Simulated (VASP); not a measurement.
A run of VASP 6.6.1 is set up as follows.

File INCAR:

```
SYSTEM = V
  PREC = Accurate
  ENCUT = 500
  EDIFF = 1E-6
  ISMEAR = -1
  SIGMA = 0.06122561905347299
  LREAL = .FALSE.
  LASPH = .TRUE.
  NELM = 120
  ALGO = Normal
  ISIF = 2
  LWAVE = .FALSE.
  LCHARG = .FALSE.
  GGA = PE
  NBANDS = 12
  GGA_COMPAT = .FALSE.
```

File KPOINTS:

```
regular mesh
0
G
  26 26 26
  0 0 0
```

Contents of POSCAR:

```
V
1.0
   -1.4884624216      1.4884624216      1.4884624216
    1.4884624216     -1.4884624216      1.4884624216
    1.4884624216      1.4884624216     -1.4884624216
V
1
Direct
    0.0000000000      0.0000000000      0.0000000000
```

Potentials or basis: VASP PAW PBE potentials, release 64 (V_sv).

The run is started by

```bash
$ cat potpaw_PBE.64/V_sv/POTCAR > POTCAR
$ mpirun -np 1 vasp_std > vasp.out
```

Problem. What does it give for the band gap on the k mesh?

Solution. Zero (an odd number of electrons rules out a gap without spin polarisation).

Problem. Predict the pressure.

Solution. 4.0 GPa.

Caveat: the cell stands under pressure.

Timing: the PBE single point behind this needed 84 s (wall time) on one MPI rank of Intel Xeon (Emerald Rapids). The host was shared with other jobs, which can slow a run.
